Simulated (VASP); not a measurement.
# H4CO (P2_12_12_1) in VASP: electric field gradients with PBE+D3(BJ)

Aim: the electric field gradients of H4CO with PBE+D3(BJ).

Everything below comes from runs of VASP 6.6.1. Logs are shortened: lines on timing, memory, paths and dates and some standing lists are left out, and cuts for length are marked.

### 1 The cell of the first run

Symmetry: P2_12_12_1, No. 19, orthorhombic system. The conventional cell has a = 4.445 Å, b = 5.026 Å, c = 9.076 Å, α = 90.00°, β = 90.00°, γ = 90.00°. Within 1.4 Å of H (site symmetry 1) lie 1 O at 1.00 Å. Within 1.5 Å of H (site symmetry 1) lie 1 C at 1.10 Å. Within 1.5 Å of H (site symmetry 1) lie 1 C at 1.10 Å. H (site symmetry 1) has 1 C at 1.10 Å within 1.5 Å. Within 1.5 Å of C (site symmetry 1) lie 3 H at 1.10 Å and 1 O at 1.43 Å. Within 1.5 Å of O (site symmetry 1) lie 1 H at 1.00 Å and 1 C at 1.43 Å.

### 2 Electric field gradients, PBE+D3(BJ)

INCAR reads:

```
SYSTEM = H4CO
ALGO = Normal
EDIFF = 1E-8
ENCUT = 520
GGA = PE
ISIF = 2
ISMEAR = 0
IVDW = 12
LASPH = .TRUE.
LCHARG = .FALSE.
LEFG = .TRUE.
LREAL = Auto
LWAVE = .FALSE.
NBANDS = 46
NELM = 100
PREC = Accurate
SIGMA = 0.01
```

KPOINTS reads:

```
k-points
0
G
  6 6 4
  0 0 0
```

POSCAR reads:

```
H4CO
1.0
    4.4449346334      0.0000000000      0.0000000000
    0.0000000000      5.0264134524      0.0000000000
    0.0000000000      0.0000000000      9.0761262037
H C O
16 4 4
Direct
    0.5762620402      0.2409519903      0.4808896151
    0.9237379598      0.7590480097      0.9808896151
    0.4237379598      0.7409519903      0.0191103849
    0.0762620402      0.2590480097      0.5191103849
    0.9451587781      0.9304497490      0.2837279688
    0.5548412219      0.0695502510      0.7837279688
    0.0548412219      0.4304497490      0.2162720312
    0.4451587781      0.5695502510      0.7162720312
    0.7484485746      0.7939951302      0.4378070955
    0.7515514254      0.2060048698      0.9378070955
    0.2515514254      0.2939951302      0.0621929045
    0.2484485746      0.7060048698      0.5621929045
    0.5450371936      0.9368733559      0.2870152792
    0.9549628064      0.0631266441      0.7870152792
    0.4549628064      0.4368733559      0.2129847208
    0.0450371936      0.5631266441      0.7129847208
    0.7484450596      0.9547205262      0.3554207018
    0.7515549404      0.0452794738      0.8554207018
    0.2515549404      0.4547205262      0.1445792982
    0.2484450596      0.5452794738      0.6445792982
    0.7660807734      0.2117879241      0.4229494434
    0.7339192266      0.7882120759      0.9229494434
    0.2339192266      0.7117879241      0.0770505566
    0.2660807734      0.2882120759      0.5770505566
```

Potentials or basis: VASP PAW PBE potentials, release 64 (H, C, O).

The run is started by

```sh
> cat potpaw_PBE.64/H/POTCAR potpaw_PBE.64/C/POTCAR potpaw_PBE.64/O/POTCAR > POTCAR
> mpirun -np 1 vasp_std > vasp.out
```

OUTCAR:

```text
SYSTEM = H4CO
   EDIFF = 1E-8
   ENCUT = 520
   GGA = PE
   ISIF = 2
   ISMEAR = 0
   IVDW = 12
   LASPH = .TRUE.
   LREAL = Auto
   NELM = 100
   PREC = Accurate
 IVDW          = 12

 ion  position               nearest neighbor table
   1  0.576  0.241  0.481-  21 1.00
   2  0.924  0.759  0.981-  22 1.00
   3  0.424  0.741  0.019-  23 1.00
   4  0.076  0.259  0.519-  24 1.00
   5  0.945  0.930  0.284-  17 1.10
   6  0.555  0.070  0.784-  18 1.10
[... 8 lines left out ...]
  15  0.455  0.437  0.213-  19 1.10
  16  0.045  0.563  0.713-  20 1.10
  17  0.748  0.955  0.355-   5 1.10  13 1.10   9 1.10  21 1.43
  18  0.752  0.045  0.855-   6 1.10  14 1.10  10 1.10  22 1.43
  19  0.252  0.455  0.145-   7 1.10  15 1.10  11 1.10  23 1.43
  20  0.248  0.545  0.645-   8 1.10  16 1.10  12 1.10  24 1.43
  21  0.766  0.212  0.423-   1 1.00  17 1.43
  22  0.734  0.788  0.923-   2 1.00  18 1.43
  23  0.234  0.712  0.077-   3 1.00  19 1.43
  24  0.266  0.288  0.577-   4 1.00  20 1.43

  LATTYP: Found a simple orthorhombic cell.
 ALAT       =     4.4449346334
 B/A-ratio  =     1.1308183060
 C/A-ratio  =     2.0419031892

  Lattice vectors:

 A1 = (   4.4449346334,   0.0000000000,   0.0000000000)
 A2 = (   0.0000000000,   5.0264134524,   0.0000000000)
 A3 = (   0.0000000000,   0.0000000000,   9.0761262037)

Analysis of symmetry for initial positions (statically):
=====================================================================
 Subroutine PRICEL returns:
 Original cell was already a primitive cell.

 Routine SETGRP: Setting up the symmetry group for a
 simple orthorhombic supercell.

 Subroutine GETGRP returns: Found  4 space group operations
 (whereof  1 operations were pure point group operations)
 out of a pool of  8 trial point group operations.

The static configuration has the point symmetry C_1 .
 The point group associated with its full space group is D_2 .

Analysis of symmetry for dynamics (positions and initial velocities):
=====================================================================
 Subroutine PRICEL returns:
 Original cell was already a primitive cell.

 Routine SETGRP: Setting up the symmetry group for a
 simple orthorhombic supercell.

 Subroutine GETGRP returns: Found  4 space group operations
 (whereof  1 operations were pure point group operations)
 out of a pool of  8 trial point group operations.

The dynamic configuration has the point symmetry C_1 .
 The point group associated with its full space group is D_2 .

 Subroutine INISYM returns: Found  4 space group operations
 (whereof  1 operations are pure point group operations),
 and found     1 'primitive' translations

----------------------------------------------------------------------------------------

                                     Primitive cell

  volume of cell :     202.7795

  direct lattice vectors                    reciprocal lattice vectors
     4.444934633  0.000000000  0.000000000     0.224975187  0.000000000  0.000000000
     0.000000000  5.026413452  0.000000000     0.000000000  0.198949014  0.000000000
     0.000000000  0.000000000  9.076126204     0.000000000  0.000000000  0.110179164

  length of vectors
     4.444934633  5.026413452  9.076126204     0.224975187  0.198949014  0.110179164

  position of ions in fractional coordinates (direct lattice)
     0.576262040  0.240951990  0.480889615
     0.923737960  0.759048010  0.980889615
     0.423737960  0.740951990  0.019110385
     0.076262040  0.259048010  0.519110385
     0.945158778  0.930449749  0.283727969
     0.554841222  0.069550251  0.783727969
[... 16 lines left out ...]
     0.233919227  0.711787924  0.077050557
     0.266080773  0.288212076  0.577050557

  ion indices of the primitive-cell ions
   primitive index   ion index
                 1           1
                 2           2
                 3           3
[... 96 lines left out ...]
   NSW    =      0    number of steps for IOM
   IBRION =     -1    ionic relax: 0-MD 1-quasi-New 2-CG
   NFREE  =      0    steps in history (QN), initial steepest desc. (CG)
   ISIF   =      2    stress and relaxation
   ISYM   =      2    0-nonsym 1-usesym 2-fastsym
   POTIM  = 0.5000    time-step for ionic-motion
   TEBEG  =    0.0;   TEEND  =   0.0 temperature during run
   PSTRESS=    0.0 pullay stress
   NELECT =      56.0000    total number of electrons
   NUPDOWN=      -1.0000    fix difference up-down
   EMIN   =  10.00;   EMAX   =-10.00  energy-range for DOS
   EFERMI =   0.00;   METHOD = LEGACY
   ISMEAR =     0;   SIGMA  =   0.01  broadening in eV -4-tet -1-fermi 0-gaus
   EFERMI_NEDOS =   21; number of points for ismear=-14 and -15
   IALGO  =     38    algorithm
   IMIX   =      4    mixing-type and parameters
     AMIX     =   0.40;   BMIX     =  1.00
     AMIX_MAG =   1.60;   BMIX_MAG =  1.00
  volume/ion in A,a.u.               =       8.45        57.02
  Fermi-wavevector in a.u.,A,eV,Ry     =   1.066096  2.014628 15.463834  1.136560
  Thomas-Fermi vector in A             =   2.201669
   LORBIT       =      0    0 simple, 1 ext, 2 COOP (PROOUT), +10 PAW based schemes
   GGA     = PE    functional components
   LHFCALC =     F    Hartree Fock is set to
   AEXX    =    0.0000 exact exchange contribution
   IVDW    =    12    specifies the selected vdW correction
   LEPSILON=     F    determine dielectric tensor
   LRPA    =     F    only Hartree local field effects (RPA)
 non-spin polarized calculation
 Gauss-broadening in eV      SIGMA  =   0.01
  energy-cutoff  :      520.00
  volume of cell :      202.78
 maximum number of plane-waves:      5496
 NGX is ok and might be reduce to    36

 number of electron      55.9999999 magnetization

 Free energy of the ion-electron system (eV)
  ---------------------------------------------------
  ext. energy  EPLUGINS =         0.00000000
  ---------------------------------------------------
  free energy    TOTEN  =      -122.41613792 eV

  energy without entropy =     -122.41613792  energy(sigma->0) =     -122.41613792

 E-fermi :  -2.1274     XC(G=0):  -7.5330

 val. band max:       -2.2243415114   @ k =   0.3333   0.0000   0.0000
 cond. band min:       3.2934464911   @ k =   0.0000   0.3333   0.0000
 fundamental gap:      5.5177880025
 Fermi energy:        -2.1274307231

 k-point     1 :       0.0000    0.0000    0.0000
  band No.  band energies     occupation
      1     -21.8697      2.00000
      2     -21.8310      2.00000
      3     -21.0408      2.00000
      4     -21.0045      2.00000
      5     -13.0037      2.00000
      6     -12.8277      2.00000
[... 1021 lines left out ...]
     39       7.7824      0.00000
     40       7.7824      0.00000

 [... further k-points ...]

 [bands above 40 left out]

------------------------ aborting loop because EDIFF is reached ----------------------------------------

 Edisp (eV)   -1.07437

 E8    (eV) :    -0.2309

  FORCE on cell =-STRESS in cart. coord.  units (eV):
  Direction    XX          YY          ZZ          XY          YZ          ZX
  --------------------------------------------------------------------------------------
  -------------------------------------------------------------------------------------
  Total      -0.10932     0.35307    -0.01240     0.00000     0.00000     0.00000
  in kB      -0.86377     2.78963    -0.09801     0.00000     0.00000     0.00000
  external pressure =        0.61 kB  Pullay stress =        0.00 kB

 VOLUME and BASIS-vectors are now :
 -----------------------------------------------------------------------------
  energy-cutoff  :      520.00
  volume of cell :      202.78
      direct lattice vectors                 reciprocal lattice vectors
     4.444934633  0.000000000  0.000000000     0.224975187  0.000000000  0.000000000
     0.000000000  5.026413452  0.000000000     0.000000000  0.198949014  0.000000000
     0.000000000  0.000000000  9.076126204     0.000000000  0.000000000  0.110179164

 POSITION                                       TOTAL-FORCE (eV/Angst)
 -----------------------------------------------------------------------------------
      2.56145      1.21112      4.36461        -0.069423      0.038039      0.056867
      4.10595      3.81529      8.90268         0.069423     -0.038039      0.056867
      1.88349      3.72433      0.17345         0.069423      0.038039     -0.056867
      0.33898      1.30208      4.71151        -0.069423     -0.038039     -0.056867
      4.20117      4.67683      2.57515         0.013602     -0.004844     -0.012568
      2.46623      0.34959      7.11321        -0.013602      0.004844     -0.012568
[... 16 lines left out ...]
      1.03976      3.57774      0.69932        -0.055010      0.089980     -0.039669
      1.18271      1.44867      5.23738         0.055010     -0.089980     -0.039669
 -----------------------------------------------------------------------------------
    total drift:                                0.000000      0.000000     -0.000000

  FREE ENERGIE OF THE ION-ELECTRON SYSTEM (eV)
  ---------------------------------------------------
  free  energy   TOTEN  =      -123.4905041851 eV

  energy  without entropy=     -123.4905041851  energy(sigma->0) =     -123.49050419

 Electric field gradients (V/A^2)
---------------------------------------------------------------------
 ion       V_xx      V_yy      V_zz      V_xy      V_xz      V_yz
---------------------------------------------------------------------
   1      14.236   -10.840    -3.397    -3.989   -17.872     5.189
   2      14.236   -10.840    -3.397    -3.989    17.872    -5.189
   3      14.236   -10.840    -3.397     3.989   -17.872    -5.189
   4      14.236   -10.840    -3.397     3.989    17.872     5.189
   5      11.937   -11.852    -0.085    -2.910   -18.857     3.112
   6      11.937   -11.852    -0.085    -2.910    18.857    -3.112
[... 16 lines left out ...]
  23     -11.649    68.303   -56.654     3.659   -62.881  -123.221
  24     -11.649    68.303   -56.654     3.659    62.881   123.221
---------------------------------------------------------------------

 Electric field gradients after diagonalization (V/A^2)
 (convention: |V_zz| > |V_xx| > |V_yy|)
----------------------------------------------------------------------
 ion       V_xx      V_yy      V_zz     asymmetry (V_yy - V_xx)/ V_zz
----------------------------------------------------------------------
   1     -15.812   -10.549    26.361       0.200
   2     -15.812   -10.549    26.361       0.200
   3     -15.812   -10.549    26.361       0.200
   4     -15.812   -10.549    26.361       0.200
   5     -14.198   -11.981    26.179       0.085
   6     -14.198   -11.981    26.179       0.085
[... 16 lines left out ...]
  23    -151.970    -0.403   152.373       0.995
  24    -151.970    -0.403   152.373       0.995
----------------------------------------------------------------------

           NMR quadrupolar parameters

 Cq : quadrupolar parameter    Cq=e*Q*V_zz/h
 eta: asymmetry parameters     (V_yy - V_xx)/ V_zz
 Q  : nuclear electric quadrupole moment in mb (millibarn)
----------------------------------------------------------------------
 ion       Cq(MHz)       eta       Q (mb)
----------------------------------------------------------------------
   1       0.064       0.200       1.000
   2       0.064       0.200       1.000
   3       0.064       0.200       1.000
   4       0.064       0.200       1.000
   5       0.063       0.085       1.000
   6       0.063       0.085       1.000
[... 16 lines left out ...]
  23       0.368       0.995       1.000
  24       0.368       0.995       1.000
----------------------------------------------------------------------
```

Run time: 25 min. Hardware: 1 thread of AMD EPYC 9755, shared host; peak memory 0.43 GiB.

What came out:

```
Free energy                             : -123.4905 eV
Pressure                                : 0.1 GPa
Largest force                           : 0.128 eV/Å
Band gap on the k mesh                  : 5.52 eV (least direct gap 5.59 eV)
Largest electric field gradient by atom : H +26.4, +26.2, +25.8 (each value once); C +42.1; O +152.4 V/Å²
Dispersion energy per atom              : -0.045 eV
```

Forces in eV/Å, atoms in the order of the input:
```
H   -0.069  0.038  0.057
H    0.069 -0.038  0.057
H    0.069  0.038 -0.057
H   -0.069 -0.038 -0.057
H    0.014 -0.005 -0.013
H   -0.014  0.005 -0.013
H   -0.014 -0.005  0.013
H    0.014  0.005  0.013
H    0.000 -0.016  0.013
H    0.000  0.016  0.013
H    0.000 -0.016 -0.013
H    0.000  0.016 -0.013
H   -0.016 -0.002 -0.011
H    0.016  0.002 -0.011
H    0.016 -0.002  0.011
H   -0.016  0.002  0.011
C    0.012 -0.112 -0.063
C   -0.012  0.112 -0.063
C   -0.012 -0.112  0.063
C    0.012  0.112  0.063
O    0.055  0.090  0.040
O   -0.055 -0.090  0.040
O   -0.055  0.090 -0.040
O    0.055 -0.090 -0.040
```

Electric field gradients, principal values (V/Å²):
```csv
atom,least,middle,greatest (by size)
1 H,-10.549,-15.812,26.361
2 H,-10.549,-15.812,26.361
3 H,-10.549,-15.812,26.361
4 H,-10.549,-15.812,26.361
5 H,-11.981,-14.198,26.179
6 H,-11.981,-14.198,26.179
7 H,-11.981,-14.198,26.179
8 H,-11.981,-14.198,26.179
9 H,-12.249,-14.110,26.359
10 H,-12.249,-14.110,26.359
11 H,-12.249,-14.110,26.359
12 H,-12.249,-14.110,26.359
13 H,-11.870,-13.975,25.845
14 H,-11.870,-13.975,25.845
15 H,-11.870,-13.975,25.845
16 H,-11.870,-13.975,25.845
17 C,-19.496,-22.579,42.075
18 C,-19.496,-22.579,42.075
19 C,-19.496,-22.579,42.075
20 C,-19.496,-22.579,42.075
21 O,-0.403,-151.970,152.373
22 O,-0.403,-151.970,152.373
23 O,-0.403,-151.970,152.373
24 O,-0.403,-151.970,152.373
```

Caveat: without QUAD_EFG the Cq values of the log hold for a quadrupole moment of 1 mb, not for the nuclei.
